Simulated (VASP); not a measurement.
Co:

```
Co
1.0
     2.45398    0.00000    0.00000
    -1.22699    2.12521    0.00000
     0.00000    0.00000    8.03395
Co
4
Cartesian
  1.2270 0.7084 6.0255
  0.0000 0.0000 4.0170
  0.0000 1.4168 2.0085
  0.0000 0.0000 0.0000
```

Base run:

| Property | Result |
| --- | --- |
| Program | VASP 6.6.1 |
| Functional | RPBE |
| Dispersion | D3(BJ) |
| Potentials or basis | VASP PAW PBE potentials, release 64 (Co) |
| Cutoff | 520 eV |
| k mesh | 12 × 12 × 4 |
| Occupations | fermi-dirac, width 0.05 eV |
| Spin | collinear spin, ferromagnetic start |
| Starting moments | [2.0, 2.0, 2.0, 2.0] μB |

Its results: pressure -17.4 GPa; net moment 6.54 μB per cell; site moments Co +1.66, +1.64 (each value once) μB.

**Question.** The run is repeated on the same cell with these changes: functional from RPBE to PBEsol. What comes out?

**Answer.** Pressure -8.4 GPa; net moment 6.45 μB per cell; site moments Co +1.63, +1.61 (each value once) μB.

Caveats: the cell stands under tension; the PAW data sets were made with another functional, which shifts forces and pressure a little; the dispersion term is far too large for a dense solid, which distorts pressure and volume (at least some runs).

Wall time of the runs with 4 atoms in the input: RPBE+D3(BJ) single point, 73 s on one MPI rank of AMD EPYC 9R45 (Zen 5); PBEsol+D3(BJ) single point, 84 s on one MPI rank of Intel Xeon 6975P-C (Granite Rapids). Launch command: `mpirun -np 1 vasp_std > vasp.out`. Each time covers all that its run computed. The hosts were shared with other jobs, which can slow a run.
